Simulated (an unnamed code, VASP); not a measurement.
## I in VASP and in the unnamed code

```
I
1.0
     3.67192   -2.24053    0.00000
     3.67192    2.24053    0.00000
     0.00000    0.00000    9.65213
I
4
Direct
  0.82886 0.17114 0.87757
  0.32886 0.67114 0.62243
  0.17114 0.82886 0.12243
  0.67114 0.32886 0.37757
```

Alike in both runs: functional PBE; dispersion D3(BJ); k mesh 8 × 8 × 4; occupations gaussian, width 0.02 eV; no spin polarisation.

The unnamed code relaxed the structure, and its values are those at the end. VASP's run is a single point on that final structure, the one shown.

|  | VASP | unnamed code |
| --- | --- | --- |
| version | VASP 6.6.1 | unnamed code |
| potentials or method | VASP PAW PBE potentials, release 64 (I) | scalar-relativistic, plane waves, PAW |
| plane-wave cutoff (eV) | 520 | 420 |
| valence electrons in the cell | 28 | 68 |

|  | VASP | unnamed code | unnamed code less VASP |
| --- | --- | --- | --- |
| gap on the k mesh at the Fermi level (eV) | 0.84 | 0.84 | -0.002 |
| least direct gap on the mesh (eV) | 1.15 | 1.14 | -0.008 |
| pressure (GPa) | 0.0 | 0.0 | +0.03 |
| rms of the force components (eV/Å) | 0.009 | 0.000 | -0.0081 |

VASP's potentials hold 28 valence electrons a cell and the unnamed code's 68, so a difference there can come from the potentials and not from the codes.

Spin-orbit coupling is off throughout.

Cost of the runs:

- unnamed code: 79 s of wall time on 1 thread of an AMD EPYC 9R14 (Zen 4), started by `dft run input.yaml --threads 1 --pin off --max-ram 2560MiB --backend cpu --events-out ev --progress --plain --runs-dir out`.

Each run was timed once on a host shared with other jobs, which can slow it. The unnamed code's time covers its whole relaxation, of 7 steps. The unnamed code was a development build.
